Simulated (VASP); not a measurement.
Wanted: the native input for a VASP 6.6.1 run.

* Task: single point
* Functional: r2SCAN
* Potentials or basis: VASP PAW PBE potentials, release 64 (K_sv, Ta_pv, O)
* Cutoff: 520 eV
* k mesh: 6 × 6 × 6
* Occupations: gaussian, width 0.05 eV
* Spin: no spin polarisation
* Dipole correction: no
* Further INCAR settings: ALGO = Normal; EDIFF = 1e-07; NBANDS = 27

Crystal: KTaO3.

```
CELL_PARAMETERS angstrom
4.04279 0.48608 0.48608
0.48608 4.04279 0.48608
0.48608 0.48608 4.04279
ATOMIC_POSITIONS crystal
K 0.50000 0.50000 0.50000
Ta 0.00000 0.00000 0.00000
O 0.50000 0.00000 0.00000
O 0.00000 0.50000 0.00000
O 0.00000 0.00000 0.50000
```

This cell differs from its parent crystal: ratio of the length along [111] to the lengths across it x 1.41, volume and fractional coordinates fixed.

The input as run:

POSCAR

```
KTaO3
1.0
    4.0427905192      0.4860833176      0.4860833176
    0.4860833176      4.0427905192      0.4860833176
    0.4860833176      0.4860833176      4.0427905192
K Ta O
1 1 3
Direct
    0.5000000000      0.5000000000      0.5000000000
    0.0000000000      0.0000000000      0.0000000000
    0.5000000000      0.0000000000      0.0000000000
    0.0000000000      0.5000000000      0.0000000000
    0.0000000000      0.0000000000      0.5000000000
```

INCAR.step1

```
SYSTEM = KTaO3
ALGO = Normal ; EDIFF = 1E-4
ENCUT = 520 ; GGA = PE
ISMEAR = 0 ; LASPH = .True.
LCHARG = .False. ; LREAL = .False.
LWAVE = .True. ; NBANDS = 27
NELM = 80 ; PREC = Accurate
SIGMA = 0.05
```

INCAR.step2

```
SYSTEM = KTaO3
ALGO = Normal ; EDIFF = 1E-7
ENCUT = 520 ; ISIF = 2
ISMEAR = 0 ; ISTART = 1
LASPH = .True. ; LCHARG = .False.
LMIXTAU = .True. ; LREAL = .False.
LWAVE = .False. ; METAGGA = R2SCAN
NBANDS = 27 ; NELM = 80
PREC = Accurate ; SIGMA = 0.05
```

KPOINTS

```
k-points
0
Gamma
  6 6 6
  0 0 0
```

Potentials or basis: VASP PAW PBE potentials, release 64 (K_sv, Ta_pv, O).

Command:

```bash
$ cat potpaw_PBE.64/K_sv/POTCAR potpaw_PBE.64/Ta_pv/POTCAR potpaw_PBE.64/O/POTCAR > POTCAR
$ cp INCAR.step1 INCAR
$ mpirun -np 1 vasp_std > vasp.out
$ cp INCAR.step2 INCAR
$ mpirun -np 1 vasp_std > vasp.out
```

It gave:

```
Pressure               : 0.9 GPa
Band gap on the k mesh : 0.73 eV (least direct gap 0.85 eV)
```

Caveat: the PAW data sets were made with another functional, which shifts forces and pressure a little; spin-orbit coupling is left out, which moves the levels of the heavy elements.

Wall time 93 s on 1 thread of Intel(R) Xeon(R) 6975P-C (Granite Rapids), with other jobs on the host, peak memory 0.2 GiB.
